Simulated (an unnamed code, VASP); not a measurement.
One calculation of CdSe, two programs

```
Cd Se
1.0
     0.00000    3.04092    3.04092
     3.04092    0.00000    3.04092
     3.04092    3.04092    0.00000
Cd Se
1 1
Direct
  0.00000 0.00000 0.00000
  0.25000 0.25000 0.25000
```

Alike in both runs: task single point; functional PBEsol; k mesh 10 × 10 × 10; occupations gaussian, width 0.02 eV; no spin polarisation.

|  | VASP | unnamed code |
| --- | --- | --- |
| version | VASP 6.6.1 | unnamed code |
| potentials or method | VASP PAW PBE potentials, release 64 (Cd, Se), cutoff 500 eV | scalar-relativistic, all-electron LAPW |

VASP gave:

- gap on the k mesh at the Fermi level (eV): 0.48
- least direct gap on the mesh (eV): 0.48
- pressure (GPa): 0.3

Q: What did the unnamed code give for the same quantities?

A: gap on the k mesh at the Fermi level (eV): 0.48; least direct gap on the mesh (eV): 0.48; pressure (GPa): 0.0.

VASP's potentials were made for PBE, not for PBEsol. The unnamed code ran all-electron here, and VASP with PAW potentials.

Time and hardware:

- unnamed code: 17 s of wall time on 2 threads of an AMD EPYC 7R43 (Zen 3), started by `dft run input.yaml --threads 2 --pin off --max-ram 5120MiB --backend cpu --events-out ev --progress --plain --runs-dir out`.

Each time is that of a single run on a shared host, so it is rough. A time includes anything else that the run computed. The unnamed code was a development build. These times show the scale of the cost.
